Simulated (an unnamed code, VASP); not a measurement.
# One calculation of C, two programs

INCAR

```
SYSTEM = C
PREC     = Accurate       ! precision mode
ENCUT    = 520            ! plane-wave cutoff, eV
EDIFF    = 1E-7           ! SCF threshold, eV
ISMEAR   = 0              ! smearing method
SIGMA    = 0.05           ! smearing width, eV
LREAL    = Auto         
LASPH    = .True.         ! aspherical terms in the spheres
NELM     = 80             ! most SCF steps
ALGO     = Normal         ! electronic algorithm
ISIF     = 2              ! what is computed and relaxed
LWAVE    = .False.        ! write WAVECAR
LCHARG   = .False.        ! write CHGCAR
GGA      = PE             ! functional
NBANDS   = 43             ! bands
```

The input KPOINTS:

```
Automatic mesh
0
Gamma
  6 6 6
  0 0 0
```

The input POSCAR:

```
C
1.0
    3.5715485858      0.0000000000     -3.5715485858
    0.0000000000      3.5715485858     -3.5715485858
    3.5715485858      3.5715485858      0.0000000000
C
15
Direct
    0.2500000000      0.2500000000      0.2500000000
    0.2500000000      0.7500000000      0.7500000000
    0.2500000000      0.7500000000      0.2500000000
    0.7500000000      0.2500000000      0.7500000000
    0.7500000000      0.2500000000      0.2500000000
    0.7500000000      0.7500000000      0.7500000000
    0.7500000000      0.7500000000      0.2500000000
    0.1250000000      0.1250000000      0.1250000000
    0.1250000000      0.1250000000      0.6250000000
    0.1250000000      0.6250000000      0.1250000000
    0.2762709642      0.5312500000      0.5962395179
    0.6250000000      0.1250000000      0.1250000000
    0.6250000000      0.1250000000      0.6250000000
    0.6250000000      0.6250000000      0.1250000000
    0.6250000000      0.6250000000      0.6250000000
```

Input for the unnamed code:

```yaml
crystal:
  lattice:
    - [3.5715485858, 0.0, -3.5715485858]
    - [0.0, 3.5715485858, -3.5715485858]
    - [3.5715485858, 3.5715485858, 0.0]
  atoms:
    - { symbol: C, position: [0.25, 0.25, 0.25] }
    - { symbol: C, position: [0.25, 0.75, 0.75] }
    - { symbol: C, position: [0.25, 0.75, 0.25] }
    - { symbol: C, position: [0.75, 0.25, 0.75] }
    - { symbol: C, position: [0.75, 0.25, 0.25] }
    - { symbol: C, position: [0.75, 0.75, 0.75] }
    - { symbol: C, position: [0.75, 0.75, 0.25] }
    - { symbol: C, position: [0.125, 0.125, 0.125] }
    - { symbol: C, position: [0.125, 0.125, 0.625] }
    - { symbol: C, position: [0.125, 0.625, 0.125] }
    - { symbol: C, position: [0.2762709642, 0.53125, 0.5962395179] }
    - { symbol: C, position: [0.625, 0.125, 0.125] }
    - { symbol: C, position: [0.625, 0.125, 0.625] }
    - { symbol: C, position: [0.625, 0.625, 0.125] }
    - { symbol: C, position: [0.625, 0.625, 0.625] }
basis:
  ecutwfc: 420
kpoints:
  mp_grid: { grid: [6, 6, 6] }
hamiltonian:
  xc: pbe
  pseudopotentials: { kind: paw, paw: { folder: soft_1 } }
scf:
  occupations: { method: gaussian, width: 0.05 }
output:
  forces: true
  stress: true
  eigenvalues: true
  write_density: true
  write_potential: true
  elf: true
  volumetric_format: npy
```

Change from the starting cell: C vacancy; atom 11 moved 0.250 of the way to it and -0.525 Å across, host rigid.

Alike in both runs: task single point; functional PBE; k mesh 6 × 6 × 6; occupations gaussian, width 0.05 eV; no spin polarisation.

|  | VASP | unnamed code |
| --- | --- | --- |
| version | VASP 6.6.1 | unnamed code |
| potentials or method | VASP PAW PBE potentials, release 64 (C) | scalar-relativistic, plane waves, PAW |
| plane-wave cutoff (eV) | 520 | 420 |
| valence electrons in the cell | 60 | 60 |

|  | VASP | unnamed code | unnamed code less VASP |
| --- | --- | --- | --- |
| gap on the k mesh at the Fermi level (eV) | none | none | - |
| pressure (GPa) | -4.0 | -4.9 | -0.89 |
| traceless stress, the component that is largest in VASP (GPa) | 15.04 | 15.05 | +0.010 |
| rms of the force components (eV/Å) | 1.706 | 1.711 | +0.0045 |

Atom by atom the forces differ by 0.009 eV/Å (rms over components). A gap of «none» marks a metal or a gap that the smearing closes.

How long it took:

- unnamed code: 6.5 s of wall time on 4 threads of an Intel Xeon Platinum 8488C (Sapphire Rapids), started by `dft run input.yaml --threads 4 --pin off --max-ram 8192MiB --backend cpu --events-out ev --progress --plain --runs-dir out`.

Each run was timed once on a host shared with other jobs, which can slow it. A time includes anything else that the run computed. The unnamed code was a development build.
